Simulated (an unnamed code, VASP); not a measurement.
**HfN: VASP beside the unnamed code**

The input POSCAR:

```
HfN
1.0
    0.0000000000      2.1912300000      2.2590000000
    2.1912300000      0.0000000000      2.2590000000
    2.1912300000      2.1912300000      0.0000000000
Hf N
1 1
Direct
    0.0000000000      0.0000000000      0.0000000000
    0.5000000000      0.5000000000      0.5000000000
```

File INCAR.step1:

```
SYSTEM = HfN
ALGO = Normal
EDIFF = 1E-4
ENCUT = 520
GGA = PE
ISMEAR = 0
LASPH = .True.
LCHARG = .False.
LREAL = .False.
LWAVE = .True.
NBANDS = 14
NELM = 80
PREC = Accurate
SIGMA = 0.15
```

File INCAR.step2:

```
SYSTEM = HfN
ALGO = Normal
EDIFF = 1E-6
ENCUT = 520
ISIF = 2
ISMEAR = 0
ISTART = 1
LASPH = .True.
LCHARG = .False.
LMIXTAU = .True.
LREAL = .False.
LWAVE = .False.
METAGGA = R2SCAN
NBANDS = 14
NELM = 80
PREC = Accurate
SIGMA = 0.15
```

KPOINTS

```
k-points
0
Gamma
  18 18 18
  0 0 0
```

Input for the unnamed code:

```yaml
crystal:
  lattice:
    - [0.0, 2.19123, 2.259]
    - [2.19123, 0.0, 2.259]
    - [2.19123, 2.19123, 0.0]
  atoms:
    - { symbol: Hf, position: [0.0, 0.0, 0.0] }
    - { symbol: "N", position: [0.5, 0.5, 0.5] }
basis:
  ecutwfc: 500
kpoints:
  mp_grid: { grid: [18, 18, 18] }
hamiltonian:
  xc: r2scan
scf:
  occupations: { method: gaussian, width: 0.15 }
output:
  forces: true
  stress: true
  eigenvalues: true
```

Change from the starting cell: strain -0.030 along x and y, +0.000 along z, atoms carried along.

Alike in both runs: task single point; functional r2SCAN; k mesh 18 × 18 × 18; occupations gaussian, width 0.15 eV; no spin polarisation.

|  | VASP | unnamed code |
| --- | --- | --- |
| version | VASP 6.6.1 | unnamed code |
| potentials or method | VASP PAW PBE potentials, release 64 (Hf_pv, N) | scalar-relativistic, plane waves, PAW |
| plane-wave cutoff (eV) | 520 | 500 |
| valence electrons in the cell | 15 | 31 |

```tsv
	VASP	unnamed code	unnamed code less VASP
gap on the k mesh at the Fermi level (eV)	none	none	-
pressure (GPa)	19.3	22.0	+2.76
traceless stress, the component that is largest in VASP (GPa)	-12.69	-12.80	-0.115
```

VASP's potentials were made for PBE, not for r2SCAN. A gap of «none» marks a metal or a gap that the smearing closes. The functional is the same, so the differences come from potentials, cutoffs and numerics. VASP's potentials hold 15 valence electrons a cell and the unnamed code's 31, so a difference there can come from the potentials and not from the codes.

Neither program's run includes spin-orbit coupling.

Cost of the runs:

- unnamed code: 52 s of wall time on 1 thread of an Intel Xeon at 2.5 GHz (Skylake/Cascade Lake), started by `dft run input.yaml --threads 1 --pin off --max-ram 2560MiB --backend cpu --events-out ev --progress --plain --runs-dir out`.

Each run was timed once on a shared host, so it is rough. A time includes anything else that the run computed. The unnamed code was a development build.
